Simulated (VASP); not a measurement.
# Al (P6_3/mmc) in VASP: single point with r2SCAN

Aim: the single point of Al with r2SCAN.

All numbers are computed with VASP 6.6.1; they aren't measurements. Logs are shortened: lines on timing, memory, paths and dates and some standing lists are left out, and cuts for length are marked.

### Step 1. The cell of the first run

It takes space group P6_3/mmc (No. 194, hexagonal). Conventional cell: a = 2.827 Å, b = 2.827 Å, c = 9.186 Å, α = 90.00°, β = 90.00°, γ = 120.00°. Within 3.7 Å of Al (site symmetry -3m) lie 12 Al at 2.82 to 2.83 Å. Within 3.7 Å of Al (site symmetry -6m2) lie 12 Al at 2.82 to 2.83 Å.

This isn't the form of Al at room conditions, which is fcc.

### Step 2. Single point, r2SCAN

Contents of POSCAR:

```
Al
1.0
    2.8270770000      0.0000000000      0.0000000000
   -1.4135390000      2.4483210000      0.0000000000
    0.0000000000      0.0000000000      9.1859930000
Al
4
Direct
    0.0000000000      0.0000000000      0.0000000000
    0.3333333333      0.6666666667      0.2500000000
    0.0000000000      0.0000000000      0.5000000000
    0.6666666667      0.3333333333      0.7500000000
```

Contents of INCAR.step1:

```
PREC     = Accurate       # precision mode
ENCUT    = 550            # plane-wave cutoff, eV
ISMEAR   = 0              # smearing method
SIGMA    = 0.025          # smearing width, eV
LREAL    = False          # projectors in reciprocal space
LASPH    = True           # aspherical terms in the spheres
NELM     = 120            # most SCF steps
NBANDS   = 14             # bands
GGA      = PE             # functional
ALGO     = Normal         # electronic algorithm
EDIFF    = 1E-5           # SCF threshold, eV
LWAVE    = True           # write WAVECAR
LCHARG   = False          # write CHGCAR
GGA_COMPAT= False
```

Contents of INCAR.step2:

```
PREC     = Accurate       # precision mode
ENCUT    = 550            # plane-wave cutoff, eV
EDIFF    = 1E-6           # SCF threshold, eV
ISMEAR   = 0              # smearing method
SIGMA    = 0.025          # smearing width, eV
LREAL    = False          # projectors in reciprocal space
LASPH    = True           # aspherical terms in the spheres
NELM     = 120            # most SCF steps
ALGO     = Normal         # electronic algorithm
ISIF     = 2              # what is computed and relaxed
LWAVE    = False          # write WAVECAR
LCHARG   = False          # write CHGCAR
METAGGA  = R2SCAN         # meta-GGA
LMIXTAU  = True         
NBANDS   = 14             # bands
ISTART   = 1            
GGA_COMPAT= False
```

Contents of KPOINTS:

```
regular mesh
0
Gamma
  9 9 3
```

Potentials or basis: VASP PAW PBE potentials, release 64 (Al).

Run with:

```
> cat potpaw_PBE.64/Al/POTCAR > POTCAR
> cp INCAR.step1 INCAR
> mpirun -np 1 vasp_std > vasp.out
> cp INCAR.step2 INCAR
> mpirun -np 1 vasp_std > vasp.out
```

OUTCAR:

```text
PREC = Accurate
   ENCUT = 550
   EDIFF = 1E-6
   ISMEAR = 0
   LREAL = False
   LASPH = True
   NELM = 120
   ISIF = 2
   METAGGA = R2SCAN
   ISTART = 1

 ion  position               nearest neighbor table
   1  0.000  0.000  0.000-   4 2.82   2 2.82   4 2.82   2 2.82   4 2.82   2 2.82
   2  0.333  0.667  0.250-   1 2.82   3 2.82   1 2.82   3 2.82   1 2.82   3 2.82
   3  0.000  0.000  0.500-   4 2.82   2 2.82   4 2.82   2 2.82   4 2.82   2 2.82
   4  0.667  0.333  0.750-   1 2.82   3 2.82   1 2.82   3 2.82   1 2.82   3 2.82

  LATTYP: Found a hexagonal cell.
 ALAT       =     2.8270770000
 C/A-ratio  =     3.2492899910

  Lattice vectors:

 A1 = (   2.8270770000,   0.0000000000,   0.0000000000)
 A2 = (  -1.4135390000,   2.4483210000,   0.0000000000)
 A3 = (   0.0000000000,   0.0000000000,   9.1859930000)

Analysis of symmetry for initial positions (statically):
=====================================================================
 Subroutine PRICEL returns:
 Original cell was already a primitive cell.

 Routine SETGRP: Setting up the symmetry group for a
 hexagonal supercell.

 Subroutine GETGRP returns: Found 24 space group operations
 (whereof 12 operations were pure point group operations)
 out of a pool of 24 trial point group operations.

The static configuration has the point symmetry D_3d.
 The point group associated with its full space group is D_6h.

Analysis of symmetry for dynamics (positions and initial velocities):
=====================================================================
 Subroutine PRICEL returns:
 Original cell was already a primitive cell.

 Routine SETGRP: Setting up the symmetry group for a
 hexagonal supercell.

 Subroutine GETGRP returns: Found 24 space group operations
 (whereof 12 operations were pure point group operations)
 out of a pool of 24 trial point group operations.

The dynamic configuration has the point symmetry D_3d.
 The point group associated with its full space group is D_6h.

 Subroutine INISYM returns: Found 24 space group operations
 (whereof 12 operations are pure point group operations),
 and found     1 'primitive' translations

----------------------------------------------------------------------------------------

                                     Primitive cell

  volume of cell :      63.5817

  direct lattice vectors                    reciprocal lattice vectors
     2.827077000  0.000000000  0.000000000     0.353722237  0.204221659  0.000000000
    -1.413539000  2.448321000  0.000000000     0.000000000  0.408443174  0.000000000
     0.000000000  0.000000000  9.185993000     0.000000000  0.000000000  0.108861394

  length of vectors
     2.827077000  2.827077683  9.185993000     0.408443273  0.408443174  0.108861394

  position of ions in fractional coordinates (direct lattice)
     0.000000000  0.000000000  0.000000000
     0.333333333  0.666666667  0.250000000
     0.000000000  0.000000000  0.500000000
     0.666666667  0.333333333  0.750000000

  ion indices of the primitive-cell ions
   primitive index   ion index
                 1           1
                 2           2
                 3           3
                 4           4

----------------------------------------------------------------------------------------

 KPOINTS: regular mesh

Automatic generation of k-mesh.
 Grid dimensions read from file:
 generate k-points for:    9    9    3

 Generating k-lattice:

  Cartesian coordinates                     Fractional coordinates (reciprocal lattice)
     0.039302471  0.022691295  0.000000000     0.111111111  0.000000000  0.000000000
     0.000000000  0.045382575  0.000000000     0.000000000  0.111111111  0.000000000
     0.000000000  0.000000000  0.036287131     0.000000000  0.000000000  0.333333333

  Length of vectors
     0.045382586  0.045382575  0.036287131

  Shift w.r.t. Gamma in fractional coordinates (k-lattice)
     0.000000000  0.000000000  0.000000000

 Subroutine IBZKPT returns following result:
 ===========================================

 Found     24 irreducible k-points:

 Following reciprocal coordinates:
            Coordinates               Weight
  0.000000  0.000000  0.000000      1.000000
  0.111111  0.000000  0.000000      6.000000
  0.222222  0.000000  0.000000      6.000000
  0.333333  0.000000  0.000000      6.000000
  0.444444  0.000000  0.000000      6.000000
  0.111111  0.111111  0.000000      6.000000
[... 16 lines left out ...]
  0.333333  0.222222  0.333333     24.000000
  0.333333  0.333333  0.333333      4.000000
   k-points           NKPTS =     24   k-points in BZ     NKDIM =     24   number of bands    NBANDS=     14
   number of dos      NEDOS =    301   number of ions     NIONS =      4
   total plane-waves  NPLWV =  40320
   dimension x,y,z NGX =    24 NGY =   24 NGZ =   70
   dimension x,y,z NGXF=    48 NGYF=   48 NGZF=  140
   ions per type =               4
   NGX,Y,Z   is equivalent  to a cutoff of  14.11, 14.11, 12.67 a.u.
   NGXF,Y,Z  is equivalent  to a cutoff of  28.23, 28.23, 25.34 a.u.
 SYSTEM =  unknown system
   PREC   = accura    normal or accurate (medium, high low for compatibility)
   ISTART =      1    job   : 0-new  1-cont  2-samecut
   ICHARG =      0    charge: 1-file 2-atom 10-const
   ISPIN  =      1    spin polarized calculation?
   LNONCOLLINEAR =      F non collinear calculations
   LSORBIT =      F    spin-orbit coupling
   LASPH  =      T    aspherical Exc in radial PAW
   ENCUT  =  550.0 eV  40.42 Ry    6.36 a.u.   5.41  5.41 17.57*2*pi/ulx,y,z
   NELM   =    120;   NELMIN=  2; NELMDL=  0     # of ELM steps
   EDIFF  = 0.1E-05   stopping-criterion for ELM
   LREAL  =      F    real-space projection
   EDIFFG = 0.1E-04   stopping-criterion for IOM
   NSW    =      0    number of steps for IOM
   IBRION =     -1    ionic relax: 0-MD 1-quasi-New 2-CG
   NFREE  =      0    steps in history (QN), initial steepest desc. (CG)
   ISIF   =      2    stress and relaxation
   ISYM   =      2    0-nonsym 1-usesym 2-fastsym
   POTIM  = 0.5000    time-step for ionic-motion
   TEBEG  =    0.0;   TEEND  =   0.0 temperature during run
   PSTRESS=    0.0 pullay stress
   NELECT =      12.0000    total number of electrons
   NUPDOWN=      -1.0000    fix difference up-down
   EMIN   =  10.00;   EMAX   =-10.00  energy-range for DOS
   EFERMI =   0.00;   METHOD = LEGACY
   ISMEAR =     0;   SIGMA  =   0.03  broadening in eV -4-tet -1-fermi 0-gaus
   EFERMI_NEDOS =   21; number of points for ismear=-14 and -15
   IALGO  =     38    algorithm
   IMIX   =      4    mixing-type and parameters
     AMIX     =   0.40;   BMIX     =  1.00
     AMIX_MAG =   1.60;   BMIX_MAG =  1.00
  volume/ion in A,a.u.               =      15.90       107.27
  Fermi-wavevector in a.u.,A,eV,Ry     =   0.939055  1.774557 11.997958  0.881825
  Thomas-Fermi vector in A             =   2.066329
   LORBIT       =      0    0 simple, 1 ext, 2 COOP (PROOUT), +10 PAW based schemes
   METAGGA = R2SCAN    functional components
   LHFCALC =     F    Hartree Fock is set to
   AEXX    =    0.0000 exact exchange contribution
   IVDW    =     0    specifies the selected vdW correction
   LEPSILON=     F    determine dielectric tensor
   LRPA    =     F    only Hartree local field effects (RPA)
 non-spin polarized calculation
 Gauss-broadening in eV      SIGMA  =   0.03
  energy-cutoff  :      550.00
  volume of cell :       63.58
 maximum number of plane-waves:      1907
 NGX is ok and might be reduce to    24

 number of electron      12.0000000 magnetization

 Free energy of the ion-electron system (eV)
  ---------------------------------------------------
  ext. energy  EPLUGINS =         0.00000000
  ---------------------------------------------------
  free energy    TOTEN  =       -26.88105121 eV

  energy without entropy =      -26.88004882  energy(sigma->0) =      -26.88055002

 E-fermi :   8.2654     XC(G=0): -11.0493

 val. band max:        8.2510618936   @ k =   0.3333   0.2222   0.3333
 cond. band min:       8.3350569908   @ k =   0.3333   0.3333   0.3333
 fundamental gap:      0.0839950972
 Fermi energy:         8.2654231072

 k-point     1 :       0.0000    0.0000    0.0000
  band No.  band energies     occupation
      1      -3.6980      2.00000
      2      -1.8533      2.00000
      3      -1.8397      2.00000
      4       3.2870      2.00000
      5       3.8930      2.00000
      6      12.2539      0.00000
      7      12.2588      0.00000
      8      20.0293      0.00000
      9      20.0293      0.00000
     10      20.1442      0.00000
     11      20.1442      0.00000
     12      21.1037      0.00000
     13      21.1037      0.00000
     14      21.2598      0.00000

 k-point     2 :       0.1111    0.0000    0.0000
  band No.  band energies     occupation
      1      -3.3745      2.00000
      2      -1.5341      2.00000
      3      -1.5205      2.00000
      4       3.5879      2.00000
      5       4.2027      2.00000
      6      12.4858      0.00000
      7      12.5127      0.00000
      8      16.0771      0.00000
      9      17.5166      0.00000
     10      17.6358      0.00000
     11      17.8889      0.00000
     12      19.4329      0.00000
     13      19.4522      0.00000
     14      19.4598      0.00000

 k-point     3 :       0.2222    0.0000    0.0000
  band No.  band energies     occupation
      1      -2.4085      2.00000
      2      -0.5815      2.00000
      3      -0.5674      2.00000
      4       4.4899      2.00000
      5       5.1084      2.00000
      6      11.4492      0.00000
      7      12.6757      0.00000
      8      13.1935      0.00000
      9      13.6655      0.00000
     10      14.0294      0.00000
     11      16.2427      0.00000
     12      17.2131      0.00000
     13      17.8153      0.00000
     14      17.8247      0.00000
[... 324 lines left out ...]
 k-point    23 :       0.3333    0.2222    0.3333
  band No.  band energies     occupation
      1       2.5134      2.00000
      2       3.0956      2.00000
      3       5.1514      2.00000
      4       5.2439      2.00000
      5       6.1355      2.00000
      6       7.0646      2.00000
      7       7.8920      2.00000
      8       8.2511      1.58343
      9       9.0445      0.00000
     10      10.0150      0.00000
     11      11.3072      0.00000
     12      12.2565      0.00000
     13      12.9638      0.00000
     14      14.5725      0.00000

 k-point    24 :       0.3333    0.3333    0.3333
  band No.  band energies     occupation
      1       4.8900      2.00000
      2       4.9489      2.00000
      3       4.9489      2.00000
      4       5.3576      2.00000
      5       5.5386      2.00000
      6       5.5386      2.00000
      7       7.8172      2.00000
      8       7.8172      2.00000
      9       8.3351      0.00008
     10       9.8232      0.00000
     11      10.1225      0.00000
     12      10.1225      0.00000
     13      14.3859      0.00000
     14      14.3859      0.00000

------------------------ aborting loop because EDIFF is reached ----------------------------------------

  FORCE on cell =-STRESS in cart. coord.  units (eV):
  Direction    XX          YY          ZZ          XY          YZ          ZX
  --------------------------------------------------------------------------------------
  -------------------------------------------------------------------------------------
  Total       -0.5572245     -0.5572247      0.7894018      0.0000001      0.0000000      0.0000000
  in kB      -14.0413438    -14.0413495     19.8919159      0.0000029      0.0000000      0.0000000
  external PRESSURE =      -2.7302592 kB  Pullay stress =       0.0000000 kB

 VOLUME and BASIS-vectors are now :
 -----------------------------------------------------------------------------
  energy-cutoff  :      550.00
  volume of cell :       63.58
      direct lattice vectors                 reciprocal lattice vectors
     2.827077000  0.000000000  0.000000000     0.353722237  0.204221659  0.000000000
    -1.413539000  2.448321000  0.000000000     0.000000000  0.408443174  0.000000000
     0.000000000  0.000000000  9.185993000     0.000000000  0.000000000  0.108861394

 POSITION                                       TOTAL-FORCE (eV/Angst)
 -----------------------------------------------------------------------------------
      0.00000      0.00000      0.00000        -0.000000     -0.000000      0.000000
     -0.00000      1.63221      2.29650         0.000000      0.000000     -0.000000
      0.00000      0.00000      4.59300        -0.000000     -0.000000      0.000000
      1.41354      0.81611      6.88949        -0.000000      0.000000     -0.000000
 -----------------------------------------------------------------------------------
    total drift:                               -0.000000      0.000000      0.000000

  FREE ENERGIE OF THE ION-ELECTRON SYSTEM (eV)
  ---------------------------------------------------
  free  energy   TOTEN  =       -26.8810512143 eV

  energy  without entropy=      -26.8800488196  energy(sigma->0) =      -26.88055002
```

Run time: 68 s. Hardware: 1 thread of Intel Xeon (Emerald Rapids), shared host; peak memory 0.19 GiB.

Results:

```
Free energy            : -26.8811 eV
Pressure               : -0.3 GPa
Band gap on the k mesh : zero (bands 6 and 7 overlap by 5.70 eV)
```

Stress tensor (GPa, compression positive):
```
-1.40  0.00  0.00
 0.00 -1.40  0.00
 0.00  0.00  1.99
```

Caveat: the PAW data sets were made with another functional, which shifts forces and pressure a little.

The gap in the log of VASP goes by the Fermi energy; the results here count the filled bands.